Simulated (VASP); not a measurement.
# V (Fm-3m) in VASP: further runs, part 2 of 2

VASP 6.6.1. The steps go on from the part before.

## Step 4: Electric field gradients, PBE, collinear spin, ferromagnetic start

This run uses another cell than the first one, of 13.61 Å³/atom.

Input file INCAR:

```
SYSTEM = V
ALGO = Normal ; EDIFF = 1E-8
ENCUT = 520 ; GGA = PE
ISIF = 2 ; ISMEAR = -1
ISPIN = 2 ; LASPH = .TRUE.
LCHARG = .FALSE. ; LEFG = .TRUE.
LMAXMIX = 4 ; LORBIT = 11
LREAL = .FALSE. ; LWAVE = .FALSE.
MAGMOM = 1.5 ; NBANDS = 16
NELM = 150 ; PREC = Accurate
SIGMA = 0.05
```

Input file KPOINTS:

```
k-points
0
G
  16 16 16
  0 0 0
```

Input file POSCAR:

```
V
1.0
    0.0000000000      1.8950000000      1.8950000000
    1.8950000000      0.0000000000      1.8950000000
    1.8950000000      1.8950000000      0.0000000000
V
1
Direct
    0.0000000000      0.0000000000      0.0000000000
```

Potentials or basis: VASP PAW PBE potentials, release 64 (V_sv).

Run with:

```bash
$ cat potpaw_PBE.64/V_sv/POTCAR > POTCAR
$ mpirun -np 1 vasp_std > vasp.out
```

OUTCAR:

```text
SYSTEM = V
   EDIFF = 1E-8
   ENCUT = 520
   GGA = PE
   ISIF = 2
   ISMEAR = -1
   ISPIN = 2
   LASPH = .TRUE.
   LORBIT = 11
   LREAL = .FALSE.
   NELM = 150
   PREC = Accurate

 ion  position               nearest neighbor table
   1  0.000  0.000  0.000-

  LATTYP: Found a face centered cubic cell.
 ALAT       =     3.7900000000

  Lattice vectors:

 A1 = (   0.0000000000,   1.8950000000,   1.8950000000)
 A2 = (   1.8950000000,   0.0000000000,   1.8950000000)
 A3 = (   1.8950000000,   1.8950000000,   0.0000000000)

Analysis of symmetry for initial positions (statically):
=====================================================================
 Subroutine PRICEL returns:
 Original cell was already a primitive cell.

 Routine SETGRP: Setting up the symmetry group for a
 face centered cubic supercell.

 Subroutine GETGRP returns: Found 48 space group operations
 (whereof 48 operations were pure point group operations)
 out of a pool of 48 trial point group operations.

The static configuration has the point symmetry O_h .

Analysis of symmetry for dynamics (positions and initial velocities):
=====================================================================
 Subroutine PRICEL returns:
 Original cell was already a primitive cell.

 Routine SETGRP: Setting up the symmetry group for a
 face centered cubic supercell.

 Subroutine GETGRP returns: Found 48 space group operations
 (whereof 48 operations were pure point group operations)
 out of a pool of 48 trial point group operations.

The dynamic configuration has the point symmetry O_h .

Analysis of structural, dynamic, and magnetic symmetry:
=====================================================================
 Subroutine PRICEL returns:
 Original cell was already a primitive cell.

 Routine SETGRP: Setting up the symmetry group for a
 face centered cubic supercell.

 Subroutine GETGRP returns: Found 48 space group operations
 (whereof 48 operations were pure point group operations)
 out of a pool of 48 trial point group operations.

The overall configuration has the point symmetry O_h .

 Subroutine INISYM returns: Found 48 space group operations
 (whereof 48 operations are pure point group operations),
 and found     1 'primitive' translations

----------------------------------------------------------------------------------------

                                     Primitive cell

  volume of cell :      13.6100

  direct lattice vectors                    reciprocal lattice vectors
     0.000000000  1.895000000  1.895000000    -0.263852243  0.263852243  0.263852243
     1.895000000  0.000000000  1.895000000     0.263852243 -0.263852243  0.263852243
     1.895000000  1.895000000  0.000000000     0.263852243  0.263852243 -0.263852243

  length of vectors
     2.679934701  2.679934701  2.679934701     0.457005490  0.457005490  0.457005490

  position of ions in fractional coordinates (direct lattice)
     0.000000000  0.000000000  0.000000000

  ion indices of the primitive-cell ions
   primitive index   ion index
[... 94 lines left out ...]
  volume/ion in A,a.u.               =      13.61        91.84
  Fermi-wavevector in a.u.,A,eV,Ry     =   1.612266  3.046741 35.367013  2.599402
  Thomas-Fermi vector in A             =   2.707524
   LORBIT       =     11    0 simple, 1 ext, 2 COOP (PROOUT), +10 PAW based schemes
   GGA     = PE    functional components
   LHFCALC =     F    Hartree Fock is set to
   AEXX    =    0.0000 exact exchange contribution
   IVDW    =     0    specifies the selected vdW correction
   LEPSILON=     F    determine dielectric tensor
   LRPA    =     F    only Hartree local field effects (RPA)
 spin polarized calculation
  energy-cutoff  :      520.00
  volume of cell :       13.61
 maximum number of plane-waves:       380
   NGX =  9   NGY =  9   NGZ =  9

 number of electron      13.0000007 magnetization       0.0002775

 number of electron      13.0000007 magnetization      -0.0000261

 Free energy of the ion-electron system (eV)
  ---------------------------------------------------
  ext. energy  EPLUGINS =         0.00000000
  ---------------------------------------------------
  free energy    TOTEN  =        -8.75236106 eV

  energy without entropy =       -8.73810055  energy(sigma->0) =       -8.74523080

 E-fermi :   9.8972     XC(G=0): -12.8513

 val. band max:        9.8926246342   @ k =   0.3750   0.1250   0.0000
 cond. band min:       9.9237217758   @ k =   0.0625   0.0625   0.0000
 fundamental gap:      0.0310971416
 Fermi energy:         9.8972284678

 spin component 1

 k-point     1 :       0.0000    0.0000    0.0000
  band No.  band energies     occupation
      1     -54.1598      1.00000
      2     -27.4848      1.00000
      3     -27.4848      1.00000
      4     -27.4848      1.00000
      5       3.0171      1.00000
      6      10.0602      0.03698
[... 435 lines left out ...]
      5       3.4068      1.00000
      6       9.8418      0.75172
[... 8 lines left out ...]
     15      37.1647      0.00000
     16      38.4557      0.00000

 [... further k-points ...]

 spin component 2

 k-point     1 :       0.0000    0.0000    0.0000
  band No.  band energies     occupation
      1     -54.1599      1.00000
      2     -27.4848      1.00000
      3     -27.4848      1.00000
      4     -27.4848      1.00000
      5       3.0171      1.00000
      6      10.0602      0.03699
[... 435 lines left out ...]
      5       3.4067      1.00000
      6       9.8418      0.75179
[... 8 lines left out ...]
     15      37.1646      0.00000
     16      38.4557      0.00000

 [... further k-points ...]

------------------------ aborting loop because EDIFF is reached ----------------------------------------

  FORCE on cell =-STRESS in cart. coord.  units (eV):
  Direction    XX          YY          ZZ          XY          YZ          ZX
  --------------------------------------------------------------------------------------
  -------------------------------------------------------------------------------------
  Total        0.3516328      0.3516328      0.3516328      0.0000000     -0.0000000      0.0000000
  in kB       41.3944666     41.3944666     41.3944666      0.0000000     -0.0000000      0.0000000
  external PRESSURE =      41.3944666 kB  Pullay stress =       0.0000000 kB

 VOLUME and BASIS-vectors are now :
 -----------------------------------------------------------------------------
  energy-cutoff  :      520.00
  volume of cell :       13.61
      direct lattice vectors                 reciprocal lattice vectors
     0.000000000  1.895000000  1.895000000    -0.263852243  0.263852243  0.263852243
     1.895000000  0.000000000  1.895000000     0.263852243 -0.263852243  0.263852243
     1.895000000  1.895000000  0.000000000     0.263852243  0.263852243 -0.263852243

 POSITION                                       TOTAL-FORCE (eV/Angst)
 -----------------------------------------------------------------------------------
      0.00000      0.00000      0.00000         0.000000      0.000000      0.000000
 -----------------------------------------------------------------------------------
    total drift:                                0.000000      0.000000      0.000000

  FREE ENERGIE OF THE ION-ELECTRON SYSTEM (eV)
  ---------------------------------------------------
  free  energy   TOTEN  =        -8.7523610560 eV

  energy  without entropy=       -8.7381005530  energy(sigma->0) =       -8.74523080

 Electric field gradients (V/A^2)
---------------------------------------------------------------------
 ion       V_xx      V_yy      V_zz      V_xy      V_xz      V_yz
---------------------------------------------------------------------
   1       0.000     0.000    -0.000     0.001     0.001     0.001
---------------------------------------------------------------------

 Electric field gradients after diagonalization (V/A^2)
 (convention: |V_zz| > |V_xx| > |V_yy|)
----------------------------------------------------------------------
 ion       V_xx      V_yy      V_zz     asymmetry (V_yy - V_xx)/ V_zz
----------------------------------------------------------------------
   1      -0.001    -0.001     0.003       0.000
----------------------------------------------------------------------

           NMR quadrupolar parameters

 Cq : quadrupolar parameter    Cq=e*Q*V_zz/h
 eta: asymmetry parameters     (V_yy - V_xx)/ V_zz
 Q  : nuclear electric quadrupole moment in mb (millibarn)
----------------------------------------------------------------------
 ion       Cq(MHz)       eta       Q (mb)
----------------------------------------------------------------------
   1       0.000       0.000       1.000
----------------------------------------------------------------------

 total charge

# of ion       s       p       d       tot
------------------------------------------
    1        2.347   6.232   3.046  11.625

 magnetization (x)

# of ion       s       p       d       tot
------------------------------------------
    1       -0.000  -0.000  -0.000  -0.000
```

OSZICAR:

```text
N       E                     dE             d eps       ncg     rms          rms(c)
DAV:   1     0.929463556371E+02    0.92946E+02   -0.64956E+03  9400   0.890E+02
DAV:   2    -0.828105793913E+01   -0.10123E+03   -0.97118E+02 10136   0.271E+02
DAV:   3    -0.982318032755E+01   -0.15421E+01   -0.15402E+01 10656   0.364E+01
DAV:   4    -0.982919683264E+01   -0.60165E-02   -0.60164E-02 11136   0.239E+00
DAV:   5    -0.982925003949E+01   -0.53207E-04   -0.53207E-04 10816   0.209E-01    0.186E+01
DAV:   6    -0.875929224596E+01    0.10700E+01   -0.17256E+00  9480   0.211E+01    0.232E+00
DAV:   7    -0.875461851730E+01    0.46737E-02   -0.53609E-02 10416   0.263E+00    0.172E+00
DAV:   8    -0.875502161542E+01   -0.40310E-03   -0.57865E-03  9848   0.871E-01    0.849E-01
DAV:   9    -0.875188195990E+01    0.31397E-02   -0.20043E-03 10952   0.522E-01    0.224E-01
DAV:  10    -0.875234278448E+01   -0.46082E-03   -0.55707E-04 10112   0.253E-01    0.316E-02
DAV:  11    -0.875235922601E+01   -0.16442E-04   -0.12812E-05 10144   0.395E-02    0.176E-02
DAV:  12    -0.875236092909E+01   -0.17031E-05   -0.38559E-06 10144   0.224E-02    0.425E-03
DAV:  13    -0.875236105125E+01   -0.12216E-06   -0.37991E-07 10192   0.569E-03    0.284E-03
DAV:  14    -0.875236107791E+01   -0.26665E-07   -0.19237E-08 10544   0.134E-03    0.921E-04
DAV:  15    -0.875236106152E+01    0.16390E-07   -0.39394E-09  5128   0.697E-04    0.139E-04
DAV:  16    -0.875236105600E+01    0.55170E-08   -0.39514E-10  4904   0.174E-04
   1 F= -.87523611E+01 E0= -.87452308E+01  d E =-.142605E-01  mag=    -0.0000
```

stdout:

```text
POSCAR found type information on POSCAR V
 POSCAR found :  1 types and       1 ions
 scaLAPACK will be used
 LDA part: xc-table for (Slater+PW92), standard interpolation
 POSCAR, INCAR and KPOINTS ok, starting setup
 FFT: planning ... GRIDC
 FFT: planning ... GRID_SOFT
 FFT: planning ... GRID
 WAVECAR not read
 entering main loop
ion   1
```

It took 27 s on 1 thread of Intel Xeon 6975P-C (Granite Rapids), shared host; peak memory 0.17 GiB.

Results:

| Item | Value |
| --- | --- |
| Free energy | -8.7524 eV |
| Pressure | 4.1 GPa |
| Net moment | 0.00 μB per cell |
| Largest electric field gradient by atom | under 0.05 V/Å² on every atom |
| Valence electrons inside the program's atomic spheres | V 11.62 |

Levels at points of the mesh, in eV from the Fermi level:
Spin up:
```csv
k point,band 3,band 4,band 5,band 6,band 7,band 8,band 9,band 10
"(0.00, 0.00, 0.00)",-37.38,-37.38,-6.88,0.16,0.16,0.16,1.95,1.95
"(0.50, 0.00, 0.00)",-37.49,-37.49,-3.38,0.04,0.04,0.85,3.15,3.15
"(0.50, 0.50, 0.00)",-37.69,-37.69,-3.55,-2.69,3.13,3.46,3.46,3.49
```
Spin down:
| k point | band 4 | band 5 | band 6 | band 7 | band 8 | band 9 |
| --- | --- | --- | --- | --- | --- | --- |
| (0.00, 0.00, 0.00) | -37.38 | -6.88 | 0.16 | 0.16 | 0.16 | 1.95 |
| (0.50, 0.00, 0.00) | -37.49 | -3.38 | 0.04 | 0.04 | 0.85 | 3.15 |
| (0.50, 0.50, 0.00) | -37.69 | -3.55 | -2.69 | 3.13 | 3.46 | 3.46 |

Caveat: the cell stands under pressure; the moments typed at the start vanished in this run.

## Step 5: The runs side by side

| cell | gap on the mesh (eV) | pressure (GPa) | moment (μB) |
| --- | --- | --- | --- |
| a = 2.635 Å, angles 60.0°, 1 atom | none | 14.9 | 0.00 |
| a = 2.657 Å, angles 60.0°, 1 atom | none | 9.2 | 0.00 |
| a = 2.680 Å, angles 60.0°, 1 atom | none | 4.1 | 0.00 |

Alike in all rows: task electric field gradients; level PBE; potentials or basis VASP PAW PBE potentials, release 64 (V_sv); spin collinear, ferromagnetic start; k mesh 16 × 16 × 16; cutoff (eV) 520; smearing fermi-dirac 0.05 eV.

Caveats: the cell stands under pressure; the moments typed at the start vanished in this run.

Total energies depend on the potentials used, so only differences within one code and one set of settings carry meaning.

The gap in the log of VASP goes by the Fermi energy; the results here count the filled bands.